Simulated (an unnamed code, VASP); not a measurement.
Li4ScIn2 in VASP and in the unnamed code

```
In Sc Li
1.0
     4.84930    0.00000    0.00000
    -2.42465    4.19962    0.00000
    -2.42465    1.39987    6.63915
In Sc Li
2 1 4
Direct
  0.40695 0.59305 0.22085
  0.26645 0.73355 0.79935
  0.12440 0.87560 0.37320
  0.83600 0.16400 0.50800
  0.70060 0.29940 0.10180
  0.99670 0.00330 0.99010
  0.54100 0.45900 0.62300
```

Alike in both runs: task relaxation of cell and atoms; functional PBEsol; k mesh 5 × 5 × 5; occupations fermi-dirac, width 0.0657 eV; no spin polarisation.

|  | VASP | unnamed code |
| --- | --- | --- |
| version | VASP 6.6.1 | unnamed code |
| potentials or method | VASP PAW PBE potentials, release 64 (In_d, Sc_sv, Li_sv) | PAW plane waves |
| plane-wave cutoff (eV) | 600 | 420 |
| valence electrons in the cell | 49 | 49 |

The unnamed code gave:

| Property | Result |
| --- | --- |
| gap on the k mesh at the Fermi level, each at its own relaxed structure (eV) | none |
| relaxed volume (Å³/atom) | 19.14 |
| relaxed length of the cell vector where the two differ most in proportion (Å) | 4.786 |

Task: Which values does VASP return?

Result: gap on the k mesh at the Fermi level, each at its own relaxed structure (eV): none; relaxed volume (Å³/atom): 19.11; relaxed length of the cell vector where the two differ most in proportion (Å): 4.782.

VASP's potentials were made for PBE, not for PBEsol. A gap of «none» marks a metal or a gap that the smearing closes. The unnamed code's warnings: structure snapped to symmetry.

Noted on VASP's run: the cutoff is under 1.25 times that of the potentials, so the pressure is a little rough.

Cost of the runs:

- unnamed code: 56 s of wall time on 1 thread of an Arm Neoverse V2, started by `dft run input.yaml --threads 1 --pin off --max-ram 2560MiB --backend cpu --events-out ev --progress --plain --runs-dir out`.

Each time is that of a single run on a shared host, so it is rough. The unnamed code's time covers its whole relaxation, of 7 steps. The unnamed code was a development build. These times show the scale of the cost.
